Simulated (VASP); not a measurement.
Here is a VASP 6.6.1 calculation.

The input INCAR:

```
SYSTEM = CoSbH4
PREC = Accurate
ENCUT = 600
EDIFF = 1E-6
ISMEAR = 0
SIGMA = 0.2
LREAL = .FALSE.
LASPH = .TRUE.
NELM = 200
ALGO = Normal
ISIF = 2
LWAVE = .FALSE.
LCHARG = .FALSE.
ISPIN = 2
MAGMOM = 3 0 0 0 0 0
LORBIT = 11
LMAXMIX = 4
GGA = PE
NBANDS = 22
GGA_COMPAT = .FALSE.
```

File KPOINTS:

```
regular mesh
0
G
  5 5 3
  0 0 0
```

File POSCAR:

```
CoSbH4
1.0
    3.4353425347      0.0000000000      0.0000000000
   -1.7176712673      2.9750939057      0.0000000000
    0.0000000000      0.0000000000      5.1427089141
Co Sb H
1 1 4
Direct
    0.0000000000      0.0000000000      0.5000000000
    0.0000000000      0.0000000000      0.0000000000
    0.3333333333      0.6666666667      0.0000000000
    0.6666666667      0.3333333333      0.0000000000
    0.3333333333      0.6666666667      0.5000000000
    0.6666666667      0.3333333333      0.5000000000
```

Potentials or basis: VASP PAW PBE potentials, release 64 (Co, Sb, H).

Command:

```console
$ cat potpaw_PBE.64/Co/POTCAR potpaw_PBE.64/Sb/POTCAR potpaw_PBE.64/H/POTCAR > POTCAR
$ mpirun -np 1 vasp_std > vasp.out
```

Q: Predict the pressure.

A: 0.2 GPa.

Q: Predict the site moments.

A: Co +0.78; Sb -0.02; H -0.00, -0.02 (each value once) μB.

Caveat: the k points lie up to 0.42 Å⁻¹ apart; a cell with one magnetic atom can't hold antiferromagnetic order, which such compounds often take.

Time and hardware: the PBE single point behind this (6 atoms in its input) took 42 s of wall time on one MPI rank of Intel Xeon (Emerald Rapids). The host was shared, so the time is rough.
